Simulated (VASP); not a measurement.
# Cu (C2/m) in VASP: single point with r2SCAN

Aim: the single point of Cu with r2SCAN.

Everything below comes from runs of VASP 6.6.1. Logs are shortened: lines on timing, memory, paths and dates and some standing lists are left out, and cuts for length are marked.

**1. The cell of the first run**

The typed cell holds 3 atoms: a = 4.177 Å, b = 4.177 Å, c = 2.553 Å, α = 74.11°, β = 123.20°, γ = 120.00°.

**2. Single point, r2SCAN**

POSCAR reads:

```
Cu
1.0
    4.1772267333      0.0000000000     -0.0049859679
   -2.0886133667      3.6175870454      0.0024929839
   -1.3950183111      0.0000000000      2.1376507875
Cu
3
Direct
    0.3333333333      0.6666666667      0.0000000000
    0.0000000000      0.0000000000      0.0000000000
    0.6666666667      0.3333333333      0.0000000000
```

INCAR.step1 reads:

```
PREC = Accurate ; ENCUT = 520
ISMEAR = 0 ; SIGMA = 0.1
LREAL = False ; LASPH = True
NELM = 80 ; NBANDS = 24
GGA = PE ; ALGO = Normal
EDIFF = 1E-4 ; LWAVE = True
LCHARG = False
```

INCAR.step2 reads:

```
PREC = Accurate ; ENCUT = 520
EDIFF = 1E-6 ; ISMEAR = 0
SIGMA = 0.1 ; LREAL = False
LASPH = True ; NELM = 80
ALGO = Normal ; ISIF = 2
LWAVE = False ; LCHARG = True
METAGGA = R2SCAN ; LMIXTAU = True
LELF = True ; LVHAR = True
NBANDS = 24 ; ISTART = 1
```

KPOINTS reads:

```
regular mesh
0
Gamma
  9 9 16
```

Potentials or basis: VASP PAW PBE potentials, release 64 (Cu).

The run is started by

```console
> cat potpaw_PBE.64/Cu/POTCAR > POTCAR
> cp INCAR.step1 INCAR
> mpirun -np 1 vasp_std > vasp.out
> cp INCAR.step2 INCAR
> mpirun -np 1 vasp_std > vasp.out
```

OUTCAR:

```text
PREC = Accurate
   ENCUT = 520
   EDIFF = 1E-6
   ISMEAR = 0
   LREAL = False
   LASPH = True
   NELM = 80
   ISIF = 2
   METAGGA = R2SCAN
   ISTART = 1

 ion  position               nearest neighbor table
   1  0.333  0.667  0.000-   3 2.41   3 2.41   2 2.41   2 2.41   2 2.41   3 2.41   2 2.55   2 2.55
                             3 2.55   3 2.55
   2  0.000  0.000  0.000-   1 2.41   3 2.41   3 2.41   1 2.41   3 2.41   1 2.41   1 2.55   3 2.55
                             3 2.55   1 2.55
   3  0.667  0.333  0.000-   1 2.41   1 2.41   2 2.41   2 2.41   2 2.41   1 2.41   2 2.55   2 2.55
                             1 2.55   1 2.55
[... 9 lines left out ...]
 A1 = (   2.0886133667,  -3.6175870454,  -0.0024929839)
 A2 = (   2.0886133666,   3.6175870454,  -0.0024929840)
 A3 = (  -1.3950183111,   0.0000000000,   2.1376507875)

Analysis of symmetry for initial positions (statically):
=====================================================================
 Subroutine PRICEL returns following result:

  LATTYP: Found a base centered monoclinic cell.
 ALAT       =     4.1772297083
 B/A-ratio  =     0.5773502693
 C/A-ratio  =     0.6110682911
 COS(beta)  =    -0.5475138377

  Lattice vectors:

 A1 = (   2.0886133665,  -1.2058623483,  -0.0024929839)
 A2 = (   2.0886133662,   1.2058623487,  -0.0024929840)
 A3 = (  -1.3950183111,   0.0000000000,   2.1376507875)

   3 primitive cells build up your supercell.

 Routine SETGRP: Setting up the symmetry group for a
 base centered monoclinic supercell.

 Subroutine GETGRP returns: Found  4 space group operations
 (whereof  4 operations were pure point group operations)
 out of a pool of  4 trial point group operations.

The static configuration has the point symmetry C_2h.

Analysis of symmetry for dynamics (positions and initial velocities):
=====================================================================
 Subroutine PRICEL returns following result:

  LATTYP: Found a base centered monoclinic cell.
 ALAT       =     4.1772297083
 B/A-ratio  =     0.5773502693
 C/A-ratio  =     0.6110682911
 COS(beta)  =    -0.5475138377

  Lattice vectors:

 A1 = (   2.0886133665,  -1.2058623483,  -0.0024929839)
 A2 = (   2.0886133662,   1.2058623487,  -0.0024929840)
 A3 = (  -1.3950183111,   0.0000000000,   2.1376507875)

   3 primitive cells build up your supercell.

 Routine SETGRP: Setting up the symmetry group for a
 base centered monoclinic supercell.
[... 93 lines left out ...]
 SYSTEM =  unknown system
   PREC   = accura    normal or accurate (medium, high low for compatibility)
   ISTART =      1    job   : 0-new  1-cont  2-samecut
   ICHARG =      0    charge: 1-file 2-atom 10-const
   ISPIN  =      1    spin polarized calculation?
   LNONCOLLINEAR =      F non collinear calculations
   LSORBIT =      F    spin-orbit coupling
   LASPH  =      T    aspherical Exc in radial PAW
   ENCUT  =  520.0 eV  38.22 Ry    6.18 a.u.   7.77  7.77  4.75*2*pi/ulx,y,z
   NELM   =     80;   NELMIN=  2; NELMDL=  0     # of ELM steps
   EDIFF  = 0.1E-05   stopping-criterion for ELM
   LREAL  =      F    real-space projection
   EDIFFG = 0.1E-04   stopping-criterion for IOM
   NSW    =      0    number of steps for IOM
   IBRION =     -1    ionic relax: 0-MD 1-quasi-New 2-CG
   NFREE  =      0    steps in history (QN), initial steepest desc. (CG)
   ISIF   =      2    stress and relaxation
   ISYM   =      2    0-nonsym 1-usesym 2-fastsym
   POTIM  = 0.5000    time-step for ionic-motion
   TEBEG  =    0.0;   TEEND  =   0.0 temperature during run
   PSTRESS=    0.0 pullay stress
   NELECT =      33.0000    total number of electrons
   NUPDOWN=      -1.0000    fix difference up-down
   EMIN   =  10.00;   EMAX   =-10.00  energy-range for DOS
   EFERMI =   0.00;   METHOD = LEGACY
   ISMEAR =     0;   SIGMA  =   0.10  broadening in eV -4-tet -1-fermi 0-gaus
   EFERMI_NEDOS =   21; number of points for ismear=-14 and -15
   IALGO  =     38    algorithm
   IMIX   =      4    mixing-type and parameters
     AMIX     =   0.40;   BMIX     =  1.00
     AMIX_MAG =   1.60;   BMIX_MAG =  1.00
  volume/ion in A,a.u.               =      10.76        72.61
  Fermi-wavevector in a.u.,A,eV,Ry     =   1.649217  3.116567 37.006694  2.719915
  Thomas-Fermi vector in A             =   2.738374
   LORBIT       =      0    0 simple, 1 ext, 2 COOP (PROOUT), +10 PAW based schemes
   METAGGA = R2SCAN    functional components
   LHFCALC =     F    Hartree Fock is set to
   AEXX    =    0.0000 exact exchange contribution
   IVDW    =     0    specifies the selected vdW correction
   LEPSILON=     F    determine dielectric tensor
   LRPA    =     F    only Hartree local field effects (RPA)
 non-spin polarized calculation
 Gauss-broadening in eV      SIGMA  =   0.10
  energy-cutoff  :      520.00
  volume of cell :       32.28
 maximum number of plane-waves:       894
   NGX = 15   NGY = 15   NGZ =  9

 number of electron      32.9999994 magnetization

 Free energy of the ion-electron system (eV)
  ---------------------------------------------------
  ext. energy  EPLUGINS =         0.00000000
  ---------------------------------------------------
  free energy    TOTEN  =       -32.29314715 eV

  energy without entropy =      -32.29000941  energy(sigma->0) =      -32.29157828

 E-fermi :   8.6575     XC(G=0): -14.3750

 val. band max:        8.6427971527   @ k =   0.0000   0.2222   0.5000
 cond. band min:       8.6593046470   @ k =  -0.4444  -0.3333   0.1875
 fundamental gap:      0.0165074943
 Fermi energy:         8.6574607168

 k-point     1 :       0.0000    0.0000    0.0000
  band No.  band energies     occupation
      1      -1.8207      2.00000
      2       4.0825      2.00000
      3       4.0826      2.00000
      4       4.1756      2.00000
      5       4.1758      2.00000
      6       4.8299      2.00000
[... 637 lines left out ...]
     23      24.6876      0.00000
     24      26.1943      0.00000

 [... further k-points ...]
[... 5 lines left out ...]
  --------------------------------------------------------------------------------------
  -------------------------------------------------------------------------------------
  Total        4.1155467      4.1445969      0.0966720     -0.0000000     -0.0000000     -0.0131578
  in kB      204.2832402    205.7252065      4.7985061     -0.0000000     -0.0000000     -0.6531119
  external PRESSURE =     138.2689843 kB  Pullay stress =       0.0000000 kB

 VOLUME and BASIS-vectors are now :
 -----------------------------------------------------------------------------
  energy-cutoff  :      520.00
  volume of cell :       32.28
      direct lattice vectors                 reciprocal lattice vectors
     4.177226733  0.000000000 -0.004985968     0.239579896  0.138213675  0.156348429
    -2.088613367  3.617587045  0.002492984     0.000000000  0.276427350  0.000000000
    -1.395018311  0.000000000  2.137650788     0.000558809  0.000000000  0.468167932

 POSITION                                       TOTAL-FORCE (eV/Angst)
 -----------------------------------------------------------------------------------
     -0.00000      2.41172     -0.00000        -0.000000     -0.000000      0.000000
      0.00000      0.00000      0.00000         0.000000      0.000000     -0.000000
      2.08861      1.20586     -0.00249        -0.000000      0.000000      0.000000
 -----------------------------------------------------------------------------------
    total drift:                                0.000000      0.000000     -0.000000

  FREE ENERGIE OF THE ION-ELECTRON SYSTEM (eV)
  ---------------------------------------------------
  free  energy   TOTEN  =       -32.2931471529 eV

  energy  without entropy=      -32.2900094078  energy(sigma->0) =      -32.29157828
```

OUTCAR.step1:

```text
PREC = Accurate
   ENCUT = 520
   ISMEAR = 0
   LREAL = False
   LASPH = True
[... 900 lines left out ...]
     -0.00000      2.41172     -0.00000        -0.000000      0.000000      0.000000
      0.00000      0.00000      0.00000         0.000000     -0.000000     -0.000000
      2.08861      1.20586     -0.00249         0.000000     -0.000000     -0.000000
 -----------------------------------------------------------------------------------
    total drift:                                0.000000      0.000000     -0.000000

  FREE ENERGIE OF THE ION-ELECTRON SYSTEM (eV)
  ---------------------------------------------------
  free  energy   TOTEN  =       -10.8659570219 eV

  energy  without entropy=      -10.8626298986  energy(sigma->0) =      -10.86429346
```

Run time: 18 min. Hardware: 1 thread of Intel Xeon 8259CL, shared host; peak memory 0.33 GiB.

What came out:

| Property | Result |
| --- | --- |
| Free energy | -32.2931 eV |
| Pressure | 13.8 GPa |
| Band gap on the k mesh | zero (an odd number of electrons rules out a gap without spin polarisation) |

Levels at points of the mesh, in eV from the Fermi level:
| k point | band 14 | band 15 | band 16 | band 17 | band 18 | band 19 |
| --- | --- | --- | --- | --- | --- | --- |
| (0.00, 0.00, 0.00) | -2.50 | -2.13 | -2.13 | 4.23 | 4.23 | 6.77 |
| (0.00, 0.00, 0.50) | -1.97 | -1.94 | -1.94 | 3.26 | 4.36 | 4.36 |

Caveat: the stress differs along the axes, from 0 to 21 GPa; the PAW data sets were made with another functional, which shifts forces and pressure a little.
